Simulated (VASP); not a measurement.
# B16P15 (a cell with a defect) in VASP: notebook

Runs on B16P15 (a cell with a defect). Level: PBE. Tasks: single point.

Everything below comes from runs of VASP 6.6.1. Logs are shortened: lines on timing, memory, paths and dates and some standing lists are left out, and cuts for length are marked.

## Step 1: The cell of the first run

The cell holds a defect, 31 atoms: a = 7.878 Å, b = 7.878 Å, c = 7.878 Å, α = 109.47°, β = 109.47°, γ = 109.47°.

## Step 2: Single point, PBE

Contents of INCAR:

```
SYSTEM = B16P15
  PREC = Accurate
  ENCUT = 420
  EDIFF = 1E-6
  ISMEAR = -1
  SIGMA = 0.01
  LREAL = Auto
  LASPH = .TRUE.
  NELM = 120
  ALGO = Normal
  ISIF = 2
  LWAVE = .FALSE.
  LCHARG = .FALSE.
  GGA = PE
  NBANDS = 82
  NELECT = 120.0
  GGA_COMPAT = .FALSE.
```

Contents of KPOINTS:

```
regular mesh
0
G
  1 1 1
  0 0 0
```

Contents of POSCAR:

```
B16P15
1.0
   -4.5480984000      4.5480984000     -4.5480984000
    4.5480984000      4.5480984000      4.5480984000
    4.5480984000     -4.5480984000     -4.5480984000
B P
16 15
Direct
    0.0010303589      0.0012456496      0.0074319501
   -0.0009033857      0.2499661961      0.7551696999
   -0.0017111582      0.4999032987      0.5062278258
    0.0003467198      0.7506182028      0.2559263841
    0.2497661260     -0.0007053300      0.7552190231
    0.2240086009      0.2241342919      0.4730044823
    0.2487392444      0.4998614307      0.2499193195
    0.2487888914      0.7497284924      0.0051317478
    0.4996536540     -0.0016717863      0.5061234211
    0.4996181150      0.2489380225      0.2498593969
    0.4997406228      0.4998886531      0.0252093069
    0.4996901461      0.7756954036      0.7489156139
    0.7505297520      0.0005238212      0.2559906598
    0.7495756049      0.2490108182      0.0051444260
    0.7754599211      0.4997366047      0.7487378070
    0.7505494270      0.7507462187      0.5008803231
   -0.0018122432     -0.0016855217      0.7462333246
    0.0010600652      0.2523940587      0.4985541565
    0.0012345001      0.4998792890      0.2477241795
   -0.0017117377      0.7510171783     -0.0027193985
    0.2522451286      0.0011887128      0.4985898379
    0.2529494459      0.2531729113      0.2478158931
    0.2455236211      0.4998687261     -0.0050306339
    0.2485451680      0.7475322718      0.7461851012
    0.4997527671      0.0014431102      0.2476548069
    0.4997621790      0.2456935250     -0.0050236694
    0.4997148529      0.7464934938      0.4945976737
    0.7509276525     -0.0014438064     -0.0025924851
    0.7473109167      0.2485960896      0.7460396872
    0.7463322925      0.4998443428      0.4945221234
    0.7538928559      0.7539895333      0.2492812710
```

Potentials or basis: VASP PAW PBE potentials, release 64 (B, P).

Started as:

```sh
$ cat potpaw_PBE.64/B/POTCAR potpaw_PBE.64/P/POTCAR > POTCAR
$ mpirun -np 1 vasp_gam > vasp.out
```

OUTCAR:

```text
SYSTEM = B16P15
   PREC = Accurate
   ENCUT = 420
   EDIFF = 1E-6
   ISMEAR = -1
   LREAL = Auto
   LASPH = .TRUE.
   NELM = 120
   ISIF = 2
   GGA = PE
   NELECT = 120.0

 ion  position               nearest neighbor table
   1  0.001  0.001  0.007-  28 1.94  20 1.94  22 1.96  17 2.04
   2  0.999  0.250  0.755-  23 1.93  29 1.96  17 1.96  18 2.03
   3  0.998  0.500  0.506-  18 1.94  24 1.94  30 1.96  19 2.04
   4  0.000  0.751  0.256-  31 1.93  19 1.96  21 1.96  20 2.03
   5  0.250  0.999  0.755-  26 1.93  17 1.96  24 1.96  21 2.03
   6  0.224  0.224  0.473-  18 1.91  21 1.91  22 1.94
   7  0.249  0.500  0.250-  19 1.94  22 1.95  27 1.95  23 2.00
   8  0.249  0.750  0.005-  23 1.93  20 1.96  25 1.96  24 2.03
   9  0.500  0.998  0.506-  21 1.94  29 1.94  27 1.96  25 2.04
  10  0.500  0.249  0.250-  25 1.94  22 1.95  30 1.95  26 2.00
  11  0.500  0.500  0.025-  31 1.94  26 1.94  23 1.94
  12  0.500  0.776  0.749-  24 1.91  28 1.91  27 1.94
  13  0.751  0.001  0.256-  31 1.93  25 1.96  18 1.96  28 2.03
  14  0.750  0.249  0.005-  26 1.93  28 1.96  19 1.96  29 2.03
  15  0.775  0.500  0.749-  29 1.91  20 1.91  30 1.94
  16  0.751  0.751  0.501-  17 1.94  27 1.95  30 1.95  31 2.00
  17  0.998  0.998  0.746-  16 1.94   5 1.96   2 1.96   1 2.04
  18  0.001  0.252  0.499-   6 1.91   3 1.94  13 1.96   2 2.03
  19  0.001  0.500  0.248-   7 1.94   4 1.96  14 1.96   3 2.04
  20  0.998  0.751  0.997-  15 1.91   1 1.94   8 1.96   4 2.03
  21  0.252  0.001  0.499-   6 1.91   9 1.94   4 1.96   5 2.03
[... 8 lines left out ...]
  30  0.746  0.500  0.495-  15 1.94  16 1.95  10 1.95   3 1.96
  31  0.754  0.754  0.249-   4 1.93  13 1.93  11 1.94  16 2.00

  LATTYP: Found a body centered cubic cell.
 ALAT       =     9.0961968000

  Lattice vectors:

 A1 = (  -4.5480984000,   4.5480984000,  -4.5480984000)
 A2 = (   4.5480984000,   4.5480984000,   4.5480984000)
 A3 = (   4.5480984000,  -4.5480984000,  -4.5480984000)

Analysis of symmetry for initial positions (statically):
=====================================================================
 Subroutine PRICEL returns:
 Original cell was already a primitive cell.

 Routine SETGRP: Setting up the symmetry group for a
 body centered cubic supercell.

 Subroutine GETGRP returns: Found  1 space group operations
 (whereof  1 operations were pure point group operations)
 out of a pool of 48 trial point group operations.

The static configuration has the point symmetry C_1 .

Analysis of symmetry for dynamics (positions and initial velocities):
=====================================================================
 Subroutine PRICEL returns:
[... 144 lines left out ...]
   LREAL  =      T    real-space projection
   EDIFFG = 0.1E-04   stopping-criterion for IOM
   NSW    =      0    number of steps for IOM
[... 5 lines left out ...]
   TEBEG  =    0.0;   TEEND  =   0.0 temperature during run
   PSTRESS=    0.0 pullay stress
   NELECT =     120.0000    total number of electrons
   NUPDOWN=      -1.0000    fix difference up-down
   EMIN   =  10.00;   EMAX   =-10.00  energy-range for DOS
   EFERMI =   0.00;   METHOD = LEGACY
   ISMEAR =    -1;   SIGMA  =   0.01  broadening in eV -4-tet -1-fermi 0-gaus
   EFERMI_NEDOS =   21; number of points for ismear=-14 and -15
   IALGO  =     38    algorithm
   IMIX   =      4    mixing-type and parameters
     AMIX     =   0.40;   BMIX     =  1.00
     AMIX_MAG =   1.60;   BMIX_MAG =  1.00
  volume/ion in A,a.u.               =      12.14        81.92
  Fermi-wavevector in a.u.,A,eV,Ry     =   1.118456  2.113575 17.020110  1.250943
  Thomas-Fermi vector in A             =   2.255087
   LORBIT       =      0    0 simple, 1 ext, 2 COOP (PROOUT), +10 PAW based schemes
   GGA     = PE    functional components
   LHFCALC =     F    Hartree Fock is set to
   AEXX    =    0.0000 exact exchange contribution
   IVDW    =     0    specifies the selected vdW correction
   LEPSILON=     F    determine dielectric tensor
   LRPA    =     F    only Hartree local field effects (RPA)
 non-spin polarized calculation
  energy-cutoff  :      420.00
  volume of cell :      376.31
 maximum number of plane-waves:      3698
 NGX is ok and might be reduce to    54
   NGX = 27   NGY = 27   NGZ = 27

 number of electron     120.0000000 magnetization

 Free energy of the ion-electron system (eV)
  ---------------------------------------------------
  ext. energy  EPLUGINS =         0.00000000
  ---------------------------------------------------
  free energy    TOTEN  =      -213.92999469 eV

  energy without entropy =     -213.92999469  energy(sigma->0) =     -213.92999469

 E-fermi :   6.3238     XC(G=0): -10.5519

 val. band max:        6.0908711133   @ k =   0.0000   0.0000   0.0000
 cond. band min:       6.5535410996   @ k =   0.0000   0.0000   0.0000
 fundamental gap:      0.4626699863
 Fermi energy:         6.3238156580

 k-point     1 :       0.0000    0.0000    0.0000
  band No.  band energies     occupation
      1      -8.4624      2.00000
      2      -5.8920      2.00000
      3      -5.8917      2.00000
      4      -5.8457      2.00000
      5      -5.8365      2.00000
      6      -5.8245      2.00000
[... 64 lines left out ...]
     71      10.2022      0.00000
     72      10.5248      0.00000
 [bands above 72 left out]

------------------------ aborting loop because EDIFF is reached ----------------------------------------

  FORCE on cell =-STRESS in cart. coord.  units (eV):
  Direction    XX          YY          ZZ          XY          YZ          ZX
  --------------------------------------------------------------------------------------
  -------------------------------------------------------------------------------------
  Total      -30.6369321    -30.5806600    -30.6579689      4.9131138     -4.9485850      5.0103744
  in kB     -130.4386541   -130.1990721   -130.5282196     20.9178892    -21.0689101     21.3319823
  external PRESSURE =    -130.3886486 kB  Pullay stress =       0.0000000 kB

 VOLUME and BASIS-vectors are now :
 -----------------------------------------------------------------------------
  energy-cutoff  :      420.00
  volume of cell :      376.31
      direct lattice vectors                 reciprocal lattice vectors
    -4.548098400  4.548098400 -4.548098400     0.000000000  0.109936056 -0.109936056
     4.548098400  4.548098400  4.548098400     0.109936056  0.109936056  0.000000000
     4.548098400 -4.548098400 -4.548098400     0.109936056  0.000000000 -0.109936056

 POSITION                                       TOTAL-FORCE (eV/Angst)
 -----------------------------------------------------------------------------------
      0.03478     -0.02345     -0.03282         0.000607     -0.001939     -0.007449
      0.02747      2.24627     -6.84170        -0.004000      0.001732     -0.002070
      0.03567      4.51155     -4.56908        -0.003116      0.000143      0.005186
      4.57629      2.25148      2.24833        -0.001265      0.004552      0.005523
      6.84374      2.24604     -0.02588        -0.009024      0.006925     -0.004703
      2.15184     -0.11307     -2.15070        -0.000874     -0.007179      0.002643
[... 23 lines left out ...]
      1.12808      3.41860     -3.37019         0.006908     -0.006479     -0.007180
      1.13420      5.72424     -1.13332         0.008607      0.003655      0.002775
 -----------------------------------------------------------------------------------
    total drift:                                0.002713     -0.003363     -0.000595

  FREE ENERGIE OF THE ION-ELECTRON SYSTEM (eV)
  ---------------------------------------------------
  free  energy   TOTEN  =      -213.9299946939 eV

  energy  without entropy=     -213.9299946938  energy(sigma->0) =     -213.92999469
```

OSZICAR:

```text
N       E                     dE             d eps       ncg     rms          rms(c)
DAV:   1     0.668218137332E+03    0.66822E+03   -0.53373E+04   164   0.117E+03
DAV:   2    -0.141108543319E+03   -0.80933E+03   -0.74511E+03   222   0.237E+02
DAV:   3    -0.220103037396E+03   -0.78994E+02   -0.77252E+02   208   0.723E+01
DAV:   4    -0.222146645003E+03   -0.20436E+01   -0.20349E+01   208   0.138E+01
DAV:   5    -0.222191289639E+03   -0.44645E-01   -0.44457E-01   200   0.194E+00    0.276E+01
DAV:   6    -0.215319419583E+03    0.68719E+01   -0.14712E+01   174   0.896E+00    0.150E+01
DAV:   7    -0.213988359882E+03    0.13311E+01   -0.46481E+00   200   0.519E+00    0.396E+00
DAV:   8    -0.213921781218E+03    0.66579E-01   -0.34410E-01   192   0.172E+00    0.115E+00
DAV:   9    -0.213927556442E+03   -0.57752E-02   -0.28251E-02   216   0.485E-01    0.449E-01
DAV:  10    -0.213929437401E+03   -0.18810E-02   -0.20813E-03   192   0.146E-01    0.156E-01
DAV:  11    -0.213929890473E+03   -0.45307E-03   -0.65223E-04   200   0.752E-02    0.496E-02
DAV:  12    -0.213929976831E+03   -0.86358E-04   -0.71868E-05   192   0.274E-02    0.226E-02
DAV:  13    -0.213929992731E+03   -0.15899E-04   -0.15961E-05   200   0.132E-02    0.710E-03
DAV:  14    -0.213929994702E+03   -0.19717E-05   -0.32276E-06   192   0.587E-03    0.362E-03
DAV:  15    -0.213929994694E+03    0.83146E-08   -0.18312E-07   112   0.138E-03
   1 F= -.21392999E+03 E0= -.21392999E+03  d E =-.117240E-09
```

It took 99 s on 1 thread of Intel Xeon 8259CL, shared host; peak memory 0.37 GiB.

Results:

| Quantity | Value |
| --- | --- |
| Free energy | -213.9300 eV |
| Largest force | 0.015 eV/Å |

Forces in eV/Å, atoms in the order of the input:
```
B    0.001 -0.002 -0.007
B   -0.004  0.002 -0.002
B   -0.003  0.000  0.005
B   -0.001  0.005  0.006
B   -0.009  0.007 -0.005
B   -0.001 -0.007  0.003
B   -0.009  0.006 -0.003
B   -0.009  0.006 -0.003
B   -0.002  0.007  0.001
B   -0.001  0.008  0.002
B    0.004 -0.006 -0.004
B    0.000  0.004  0.006
B   -0.008  0.002  0.005
B   -0.005  0.005  0.006
B    0.001  0.004 -0.005
B   -0.008  0.000 -0.003
P    0.002  0.001  0.011
P    0.002 -0.007 -0.006
P    0.000  0.003 -0.001
P   -0.004  0.003 -0.006
P    0.001 -0.008  0.004
P    0.000 -0.004 -0.006
P    0.005  0.000 -0.002
P    0.002  0.000  0.002
P    0.005 -0.011 -0.002
P    0.008 -0.005  0.005
P    0.012 -0.010 -0.002
P    0.002  0.002  0.008
P    0.006 -0.002 -0.003
P    0.007 -0.006 -0.007
P    0.009  0.004  0.003
```

Levels at points of the mesh, in eV from the Fermi level:
```
           k point  band 58  band 59  band 60  band 61  band 62  band 63
(0.00, 0.00, 0.00)    -0.54    -0.24    -0.23     0.23     2.08     2.12
```

Caveat: the k points lie up to 0.98 Å⁻¹ apart; the cell carries a net charge on a neutralising background, which shifts energy and pressure; the cell is charged against a uniform background, so pressure and absolute levels hang on convention.

## Step 3: Single point, PBE

Contents of INCAR:

```
SYSTEM = B16P15
ALGO     = Normal         ! electronic algorithm
EDIFF    = 1E-6           ! SCF threshold, eV
ENCUT    = 420            ! plane-wave cutoff, eV
GGA      = PE             ! functional
GGA_COMPAT= .FALSE.      
ISIF     = 2              ! what is computed and relaxed
ISMEAR   = -1             ! smearing method
LASPH    = .TRUE.         ! aspherical terms in the spheres
LCHARG   = .FALSE.        ! write CHGCAR
LREAL    = Auto         
LWAVE    = .FALSE.        ! write WAVECAR
NBANDS   = 82             ! bands
NELECT   = 120.0        
NELM     = 120            ! most SCF steps
PREC     = Accurate       ! precision mode
SIGMA    = 0.01           ! smearing width, eV
```

Contents of KPOINTS:

```
k-points
0
G
  1 1 1
  0 0 0
```

Contents of POSCAR:

```
B16P15
1.0
   -4.5480984000      4.5480984000     -4.5480984000
    4.5480984000      4.5480984000      4.5480984000
    4.5480984000     -4.5480984000     -4.5480984000
B P
16 15
Direct
    0.0006609824     -0.0010323675      0.0002405734
    0.0007561564      0.2499448469      0.7753363144
    0.0007642451      0.5255208798      0.4992881517
    0.0006885643      0.7483822125      0.2563980273
    0.2505474502     -0.0008926193      0.7553654989
    0.2760897204      0.2497237033      0.4992072150
    0.2515863205      0.5006985703      0.2512509764
    0.2514455632      0.7504442271      0.0060898892
    0.5000994012      0.0000144727      0.5054635810
    0.4992335725      0.2498250280      0.2564310362
    0.5013109904      0.5006407675      0.0063238952
    0.5020869805      0.7513002486      0.7577954853
    0.7249133395     -0.0258333166      0.2235046206
    0.7498255433      0.2498593015      0.0003202713
    0.7499438792      0.4997165175      0.7554722418
    0.7508520706      0.7492676091      0.5055894316
    0.0007394241     -0.0042266902      0.7453931781
    0.4993445850      0.5010662356      0.7475399031
    0.0007127119      0.4964928040      0.2450020678
    0.0007782948      0.7514458606     -0.0019593520
    0.2482407213     -0.0014000917      0.4964646922
    0.2473238483      0.2498283716      0.2449697963
    0.2548391718      0.5040528849     -0.0004208432
    0.2519367058      0.7486508262      0.7477244770
    0.5018665663      0.0023026629      0.2489687245
    0.5022372548      0.2498551125     -0.0020260549
    0.4991401208      0.7483262519      0.4964192329
    0.7540383016      0.0032304204     -0.0016264666
    0.7465863903      0.2498731273      0.7454200826
    0.7495061157      0.4974591652      0.4963854061
    0.7531886032      0.7511477814      0.2489109620
```

Potentials or basis: VASP PAW PBE potentials, release 64 (B, P).

Started as:

```sh
$ cat potpaw_PBE.64/B/POTCAR potpaw_PBE.64/P/POTCAR > POTCAR
$ mpirun -np 1 vasp_gam > vasp.out
```

It took 1.7 min on 1 thread of Intel Xeon 8259CL, shared host; peak memory 0.36 GiB.

The run converged. Its results:

```
Free energy   : -213.9300 eV
Largest force : 0.018 eV/Å
```

Forces in eV/Å, atoms in the order of the input:
```
B    0.004  0.001 -0.002
B    0.003 -0.011 -0.007
B    0.005  0.003  0.009
B    0.001 -0.002 -0.005
B   -0.001 -0.006 -0.003
B   -0.005  0.017 -0.005
B   -0.003  0.002  0.010
B    0.008  0.003 -0.006
B    0.009 -0.007 -0.004
B    0.005 -0.001  0.003
B   -0.006  0.009  0.007
B    0.005  0.002 -0.007
B   -0.005 -0.004  0.000
B   -0.003  0.004 -0.001
B    0.003 -0.002  0.009
B    0.000  0.003  0.001
P   -0.001  0.003  0.006
P   -0.004 -0.006 -0.009
P    0.009 -0.002 -0.001
P    0.000 -0.008  0.009
P    0.000  0.006  0.004
P    0.004 -0.003 -0.011
P   -0.005 -0.002 -0.002
P   -0.005  0.000  0.008
P   -0.011  0.011  0.001
P    0.005 -0.001 -0.002
P    0.003  0.001 -0.006
P   -0.008 -0.008  0.002
P   -0.004  0.003  0.006
P   -0.001 -0.005 -0.008
P    0.000  0.000  0.004
```

Levels at points of the mesh, in eV from the Fermi level:
```tsv
k point	band 56	band 57	band 58	band 59	band 60	band 61	band 62	band 63	band 64	band 65
(0.00, 0.00, 0.00)	-1.27	-1.27	-0.54	-0.23	-0.23	0.23	2.08	2.12	2.12	2.15
```

Caveat: the k points lie up to 0.98 Å⁻¹ apart; the cell carries a net charge on a neutralising background, which shifts energy and pressure; the cell is charged against a uniform background, so pressure and absolute levels hang on convention.

[end of part 1 of 2]
